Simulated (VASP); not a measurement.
# Si20H8Cl3 in VASP: a series of runs

Si20H8Cl3 is run at these levels: PBE; tasks: single point.

All numbers are computed with VASP 6.6.1; they aren't measurements. Logs are shortened: lines on timing, memory, paths and dates and some standing lists are left out, and cuts for length are marked.

### Step 1. The cell of the first run

The cell holds a slab with vacuum, 31 atoms: a = 7.679 Å, b = 7.679 Å, c = 19.220 Å, α = 90.00°, β = 90.00°, γ = 90.00°.

### Step 2. Single point, PBE

Contents of INCAR:

```
SYSTEM = Si20H8Cl3
PREC = Accurate
ENCUT = 400
EDIFF = 1E-6
ISMEAR = -1
SIGMA = 0.05
LREAL = Auto
LASPH = .True.
NELM = 120
ALGO = Normal
ISIF = 2
LWAVE = .False.
LCHARG = .False.
GGA = PE
NBANDS = 76
GGA_COMPAT = .False.
NELMDL = -8
```

Contents of KPOINTS:

```
Automatic mesh
0
Gamma
  1 1 1
  0 0 0
```

Contents of POSCAR:

```
Si20H8Cl3
1.0
    7.6791800000      0.0000000000      0.0000000000
    0.0000000000      7.6791800000      0.0000000000
    0.0000000000      0.0000000000     19.2197350000
H Si Cl
8 20 3
Direct
    0.4093926695      0.0000000000      0.0520298537
    0.0906086327      0.0000000000      0.0520298537
    0.9093939718      0.0000000000      0.0520298537
    0.5906099349      0.0000000000      0.0520298537
    0.4093926695      0.5000013022      0.0520298537
    0.0906086327      0.5000013022      0.0520298537
    0.9093939718      0.5000013022      0.0520298537
    0.5906099349      0.5000013022      0.0520298537
    0.2500006511      0.0000000000      0.0970616921
    0.7500019533      0.0000000000      0.0970616921
    0.2500006511      0.5000013022      0.0970616921
    0.7500019533      0.5000013022      0.0970616921
    0.2533343404      0.2522795403      0.1653872959
    0.7470328863      0.2349860272      0.1636651078
    0.2526311403      0.7513692868      0.1668805527
    0.7502884423      0.7455353306      0.1673644304
   -0.0104177790      0.2614992747      0.2224848574
    0.4985558354      0.2178878474      0.2321207863
    0.0074877786      0.7396492855      0.2363508134
    0.4936594793      0.7550545761      0.2385828941
   -0.0003385778      0.0072664008      0.2977616497
    0.4916149901     -0.0155094685      0.3177411135
   -0.0237004472      0.4813534778      0.3048949426
    0.4671332095      0.4792438776      0.3000041364
    0.2333842936      0.1233855698      0.3467477569
    0.7500410200      0.1051805010      0.3630643190
    0.2234092703      0.4092494251      0.3681320268
    0.7168473717      0.4251235158      0.3584180531
    0.7430480859     -0.0082560898      0.4600427633
    0.2723207426      0.4695553431      0.4707192893
    0.7315624845      0.5276735276      0.4566764318
```

Potentials or basis: VASP PAW PBE potentials, release 64 (H, Si, Cl).

Run with:

```
$ cat potpaw_PBE.64/H/POTCAR potpaw_PBE.64/Si/POTCAR potpaw_PBE.64/Cl/POTCAR > POTCAR
$ mpirun -np 1 vasp_gam > vasp.out
```

OUTCAR:

```text
SYSTEM = Si20H8Cl3
   PREC = Accurate
   ENCUT = 400
   EDIFF = 1E-6
   ISMEAR = -1
   LREAL = Auto
   LASPH = .True.
   NELM = 120
   ISIF = 2
   GGA = PE
   NELMDL = -8

 ion  position               nearest neighbor table
   1  0.409  0.000  0.052-   9 1.50
   2  0.091  0.000  0.052-   9 1.50
   3  0.909  0.000  0.052-  10 1.50
   4  0.591  0.000  0.052-  10 1.50
   5  0.409  0.500  0.052-  11 1.50
   6  0.091  0.500  0.052-  11 1.50
   7  0.909  0.500  0.052-  12 1.50
   8  0.591  0.500  0.052-  12 1.50
   9  0.250  0.000  0.097-   1 1.50   2 1.50  15 2.33  13 2.34
  10  0.750  0.000  0.097-   4 1.50   3 1.50  14 2.21  16 2.38
  11  0.250  0.500  0.097-   5 1.50   6 1.50  13 2.31  15 2.35
  12  0.750  0.500  0.097-   8 1.50   7 1.50  16 2.32  14 2.40
  13  0.253  0.252  0.165-  18 2.29  17 2.30  11 2.31   9 2.34
  14  0.747  0.235  0.164-  17 2.19  10 2.21  18 2.32  12 2.40
  15  0.253  0.751  0.167-  20 2.31  19 2.31   9 2.33  11 2.35
  16  0.750  0.746  0.167-  12 2.32  10 2.38  19 2.38  20 2.40
  17  0.990  0.261  0.222-  14 2.19  13 2.30  23 2.32  21 2.43
  18  0.499  0.218  0.232-  13 2.29  14 2.32  24 2.41  22 2.43  25 3.09
  19  0.007  0.740  0.236-  15 2.31  21 2.37  16 2.38  23 2.39
  20  0.494  0.755  0.239-  15 2.31  22 2.33  16 2.40  24 2.43
  21  1.000  0.007  0.298-  25 2.21  19 2.37  26 2.41  17 2.43
  22  0.492  0.984  0.318-  25 2.32  20 2.33  26 2.36  18 2.43
  23  0.976  0.481  0.305-  28 2.28  17 2.32  27 2.32  19 2.39
  24  0.467  0.479  0.300-  28 2.26  27 2.35  18 2.41  20 2.43
  25  0.233  0.123  0.347-  21 2.21  27 2.23  22 2.32  18 3.09
  26  0.750  0.105  0.363-  29 2.06  22 2.36  21 2.41  28 2.47
  27  0.223  0.409  0.368-  30 2.06  25 2.23  23 2.32  24 2.35
  28  0.717  0.425  0.358-  31 2.05  24 2.26  23 2.28  26 2.47
  29  0.743  0.992  0.460-  26 2.06
  30  0.272  0.470  0.471-  27 2.06
  31  0.732  0.528  0.457-  28 2.05

  LATTYP: Found a simple tetragonal cell.
 ALAT       =     7.6791800000
 C/A-ratio  =     2.5028368914

  Lattice vectors:

 A1 = (   7.6791800000,   0.0000000000,   0.0000000000)
 A2 = (   0.0000000000,   7.6791800000,   0.0000000000)
 A3 = (   0.0000000000,   0.0000000000,  19.2197350000)

Analysis of symmetry for initial positions (statically):
=====================================================================
 Subroutine PRICEL returns:
 Original cell was already a primitive cell.

 Routine SETGRP: Setting up the symmetry group for a
 simple tetragonal supercell.

 Subroutine GETGRP returns: Found  1 space group operations
 (whereof  1 operations were pure point group operations)
 out of a pool of 16 trial point group operations.

The static configuration has the point symmetry C_1 .

[... 154 lines left out ...]
   POTIM  = 0.5000    time-step for ionic-motion
   TEBEG  =    0.0;   TEEND  =   0.0 temperature during run
   PSTRESS=    0.0 pullay stress
   NELECT =     109.0000    total number of electrons
   NUPDOWN=      -1.0000    fix difference up-down
   EMIN   =  10.00;   EMAX   =-10.00  energy-range for DOS
   EFERMI =   0.00;   METHOD = LEGACY
   ISMEAR =    -1;   SIGMA  =   0.05  broadening in eV -4-tet -1-fermi 0-gaus
   EFERMI_NEDOS =   21; number of points for ismear=-14 and -15
   IALGO  =     38    algorithm
   IMIX   =      4    mixing-type and parameters
     AMIX     =   0.40;   BMIX     =  1.00
     AMIX_MAG =   1.60;   BMIX_MAG =  1.00
  volume/ion in A,a.u.               =      36.56       246.72
  Fermi-wavevector in a.u.,A,eV,Ry     =   0.750052  1.417393  7.654336  0.562578
  Thomas-Fermi vector in A             =   1.846714
   LORBIT       =      0    0 simple, 1 ext, 2 COOP (PROOUT), +10 PAW based schemes
   GGA     = PE    functional components
   LHFCALC =     F    Hartree Fock is set to
   AEXX    =    0.0000 exact exchange contribution
   IVDW    =     0    specifies the selected vdW correction
   LEPSILON=     F    determine dielectric tensor
   LRPA    =     F    only Hartree local field effects (RPA)
 non-spin polarized calculation
  energy-cutoff  :      400.00
  volume of cell :     1133.38
 maximum number of plane-waves:     10260
 NGX is ok and might be reduce to    50
   NGX = 25   NGY = 25   NGZ = 63

 number of electron     108.9999968 magnetization

 Free energy of the ion-electron system (eV)
  ---------------------------------------------------
  ext. energy  EPLUGINS =         0.00000000
  ---------------------------------------------------
  free energy    TOTEN  =      -133.08663868 eV

  energy without entropy =     -133.01732224  energy(sigma->0) =     -133.05198046

 E-fermi :  -0.3512     XC(G=0):  -4.7557

 val. band max:       -1.2144081994   @ k =   0.0000   0.0000   0.0000
 cond. band min:      -0.3511783519   @ k =   0.0000   0.0000   0.0000
 fundamental gap:      0.8632298475
 Fermi energy:        -0.3511785696

 k-point     1 :       0.0000    0.0000    0.0000
  band No.  band energies     occupation
      1     -16.6456      2.00000
      2     -16.4783      2.00000
      3     -16.3386      2.00000
      4     -12.2851      2.00000
      5     -11.1180      2.00000
      6     -10.4662      2.00000
[... 58 lines left out ...]
     65       1.9343      0.00000
     66       2.1348      0.00000
 [bands above 66 left out]

------------------------ aborting loop because EDIFF is reached ----------------------------------------

  FORCE on cell =-STRESS in cart. coord.  units (eV):
  Direction    XX          YY          ZZ          XY          YZ          ZX
  --------------------------------------------------------------------------------------
  -------------------------------------------------------------------------------------
  Total       42.8816665     13.3743199      1.5760497      1.2998736      3.4457778      5.3504683
  in kB       60.6184946     18.9062414      2.2279396      1.8375307      4.8710296      7.5635431
  external PRESSURE =      27.2508919 kB  Pullay stress =       0.0000000 kB

 VOLUME and BASIS-vectors are now :
 -----------------------------------------------------------------------------
  energy-cutoff  :      400.00
  volume of cell :     1133.38
      direct lattice vectors                 reciprocal lattice vectors
     7.679180000  0.000000000  0.000000000     0.130222237  0.000000000  0.000000000
     0.000000000  7.679180000  0.000000000     0.000000000  0.130222237  0.000000000
     0.000000000  0.000000000 19.219735000     0.000000000  0.000000000  0.052029854

 POSITION                                       TOTAL-FORCE (eV/Angst)
 -----------------------------------------------------------------------------------
      3.14380      0.00000      1.00000        -0.901230     -0.063365      0.116484
      0.69580      0.00000      1.00000         0.907738     -0.095387      0.003264
      6.98340      0.00000      1.00000        -0.861182     -0.032014      0.081694
      4.53540      0.00000      1.00000         0.899698     -0.037853      0.110443
      3.14380      3.83960      1.00000        -0.923307      0.092030      0.014440
      0.69580      3.83960      1.00000         0.927191      0.020113      0.134302
[... 23 lines left out ...]
      2.09120      3.60580      9.04710        -0.238457      0.096225      0.199408
      5.61780      4.05210      8.77720         0.115360      0.140265      0.515195
 -----------------------------------------------------------------------------------
    total drift:                               -0.002026      0.000471      0.004821

  FREE ENERGIE OF THE ION-ELECTRON SYSTEM (eV)
  ---------------------------------------------------
  free  energy   TOTEN  =      -133.0866386826 eV

  energy  without entropy=     -133.0173222400  energy(sigma->0) =     -133.05198046
```

OSZICAR:

```text
N       E                     dE             d eps       ncg     rms          rms(c)
DAV:   1     0.620747941933E+03    0.62075E+03   -0.37830E+04   152   0.926E+02
DAV:   2    -0.578822558474E+02   -0.67863E+03   -0.64591E+03   204   0.196E+02
DAV:   3    -0.134723325830E+03   -0.76841E+02   -0.74853E+02   176   0.645E+01
[... 22 lines left out ...]
DAV:  26    -0.133086614862E+03   -0.39493E-04   -0.18832E-06   136   0.285E-03    0.201E-03
DAV:  27    -0.133086626473E+03   -0.11611E-04   -0.44225E-07   120   0.160E-03    0.376E-03
DAV:  28    -0.133086636697E+03   -0.10224E-04   -0.71587E-07   112   0.175E-03    0.350E-03
DAV:  29    -0.133086638170E+03   -0.14731E-05   -0.31494E-07   120   0.145E-03    0.134E-03
DAV:  30    -0.133086638683E+03   -0.51231E-06   -0.66079E-08   112   0.779E-04
   1 F= -.13308664E+03 E0= -.13305198E+03  d E =-.693164E-01
```

stdout:

```text
POSCAR found type information on POSCAR H SiCl
 POSCAR found :  3 types and      31 ions
 scaLAPACK will be used
 LDA part: xc-table for (Slater+PW92), standard interpolation
 POSCAR, INCAR and KPOINTS ok, starting setup
 FFT: planning ... GRIDC
 FFT: planning ... GRID_SOFT
 FFT: planning ... GRID
 WAVECAR not read
 entering main loop
```

Wall time 2.9 min (1 thread of Intel Xeon 8481C, shared host); peak memory 0.63 GiB.

What came out:

- Free energy: -133.0866 eV
- Largest force: 2.020 eV/Å
- Band gap on the k mesh: zero (an odd number of electrons rules out a gap without spin polarisation)

Forces in eV/Å, atoms in the order of the input:
```
H   -0.901 -0.063  0.116
H    0.908 -0.095  0.003
H   -0.861 -0.032  0.082
H    0.900 -0.038  0.110
H   -0.923  0.092  0.014
H    0.927  0.020  0.134
H   -0.926  0.015  0.162
H    0.919  0.085  0.039
Si  -0.319  0.340 -0.228
Si   0.110 -1.412 -0.777
Si   0.404  0.101 -0.178
Si  -0.414 -0.750 -0.066
Si  -0.356 -0.380 -0.325
Si  -1.035  1.726 -0.169
Si  -0.082 -0.032 -0.190
Si  -0.070  0.504  0.464
Si   1.477 -0.855  0.966
Si  -0.337  0.676  0.455
Si  -0.711  0.225  0.584
Si   0.417 -1.263  0.316
Si  -0.942  0.235 -0.254
Si   0.066  0.986 -0.380
Si   0.022  1.035 -0.448
Si   0.073  0.336 -0.743
Si   0.964 -1.398 -0.438
Si  -0.273 -0.450 -0.604
Si   0.424  0.649 -0.314
Si   0.361 -0.562  0.233
Cl   0.302  0.070  0.721
Cl  -0.238  0.096  0.199
Cl   0.115  0.140  0.515
```

Levels at points of the mesh, in eV from the Fermi level:
```csv
k point,band 53,band 54,band 55,band 56,band 57,band 58
"(0.00, 0.00, 0.00)",-0.97,-0.86,0.00,0.69,0.92,1.04
```

Caveat: the k points lie up to 0.82 Å⁻¹ apart, too coarse for converged energies and pressures of a metal; the atoms stand as in a frame of molecular dynamics; there is no dipole correction, which matters where the two faces differ; an odd number of electrons without spin polarisation forces a metal; a magnetic or distorted state may lie lower.

### Step 3. Single point, PBE

INCAR is that of step 2.

KPOINTS is that of step 2.

Contents of POSCAR:

```
Si20H8Cl3
1.0
    7.6791800000      0.0000000000      0.0000000000
    0.0000000000      7.6791800000      0.0000000000
    0.0000000000      0.0000000000     19.2197350000
H Si Cl
8 20 3
Direct
    0.4093926695      0.0000000000      0.0520298537
    0.0906086327      0.0000000000      0.0520298537
    0.9093939718      0.0000000000      0.0520298537
    0.5906099349      0.0000000000      0.0520298537
    0.4093926695      0.5000013022      0.0520298537
    0.0906086327      0.5000013022      0.0520298537
    0.9093939718      0.5000013022      0.0520298537
    0.5906099349      0.5000013022      0.0520298537
    0.2500006511      0.0000000000      0.0970616921
    0.7500019533      0.0000000000      0.0970616921
    0.2500006511      0.5000013022      0.0970616921
    0.7500019533      0.5000013022      0.0970616921
    0.2489067843      0.2513028735      0.1642998720
    0.7397925299      0.2607700301      0.1693831887
    0.2339182048      0.7530882204      0.1677910752
    0.7389851521      0.7527496425      0.1695809021
   -0.0057948896      0.2392442943      0.2307784160
    0.4795173443      0.2560690074      0.2333122699
   -0.0155876018      0.7621777325      0.2372509298
    0.4957821017      0.7411468412      0.2433644376
   -0.0058339562      0.0026956003      0.3063934024
    0.5227511271     -0.0119804458      0.3075848861
   -0.0279456921      0.5026578359      0.2971164795
    0.4757148550      0.4845699671      0.3027305007
    0.2562252741      0.1128375686      0.3371690609
    0.7501451978      0.0925228996      0.3694067582
    0.2151271360      0.4181696483      0.3616491070
    0.7295700843      0.4131170255      0.3645003430
    0.7591305322     -0.0087639566      0.4684976146
    0.2438671837      0.4461674293      0.4732583462
    0.7745748895      0.5259936608      0.4579667722
```

Potentials or basis: VASP PAW PBE potentials, release 64 (H, Si, Cl).

Run with:

```
$ cat potpaw_PBE.64/H/POTCAR potpaw_PBE.64/Si/POTCAR potpaw_PBE.64/Cl/POTCAR > POTCAR
$ mpirun -np 1 vasp_gam > vasp.out
```

Run time: 6.1 min. Hardware: 1 thread of Intel Xeon 8481C, shared host; peak memory 0.63 GiB.

The run converged. Its results:

| Item | Value |
| --- | --- |
| Free energy | -133.2050 eV |
| Largest force | 2.399 eV/Å |
| Band gap on the k mesh | zero (an odd number of electrons rules out a gap without spin polarisation) |

Forces on the atoms (eV/Å):
```
H   -0.865 -0.146  0.110
H    0.927  0.024  0.055
H   -0.878 -0.064  0.231
H    0.938 -0.058  0.011
H   -0.880  0.133  0.179
H    0.920 -0.027  0.050
H   -0.910  0.033  0.121
H    0.960  0.028  0.070
Si  -0.016  0.080 -0.190
Si  -0.538  0.759  0.361
Si  -0.246  0.388 -0.025
Si  -0.065  0.557  0.087
Si  -1.268 -0.470 -0.290
Si  -0.240 -1.073 -0.614
Si   1.050 -0.109  0.392
Si  -0.121 -0.275 -0.583
Si   0.394  0.991 -0.238
Si   1.411 -1.914 -0.319
Si   0.168 -0.575 -0.084
Si  -0.639 -0.068 -1.131
Si   0.303  0.451  0.269
Si  -1.631  1.428 -0.083
Si  -0.146 -1.164  0.485
Si  -0.161  0.884  1.538
Si   0.198  0.052 -0.217
Si   0.646  0.456  0.055
Si   0.844 -0.320  0.550
Si   0.170 -0.286 -0.959
Cl  -0.080  0.056  0.285
Cl  -0.135 -0.023 -0.937
Cl  -0.111  0.251  0.819
```

Levels at points of the mesh, in eV from the Fermi level:
| k point | band 53 | band 54 | band 55 | band 56 | band 57 | band 58 |
| --- | --- | --- | --- | --- | --- | --- |
| (0.00, 0.00, 0.00) | -1.02 | -0.81 | 0.00 | 0.53 | 0.93 | 0.97 |

Caveat: the k points lie up to 0.82 Å⁻¹ apart, too coarse for converged energies and pressures of a metal; the atoms stand as in a frame of molecular dynamics; there is no dipole correction, which matters where the two faces differ; an odd number of electrons without spin polarisation forces a metal; a magnetic or distorted state may lie lower.

The gap in the log of VASP goes by the Fermi energy; the results here count the filled bands.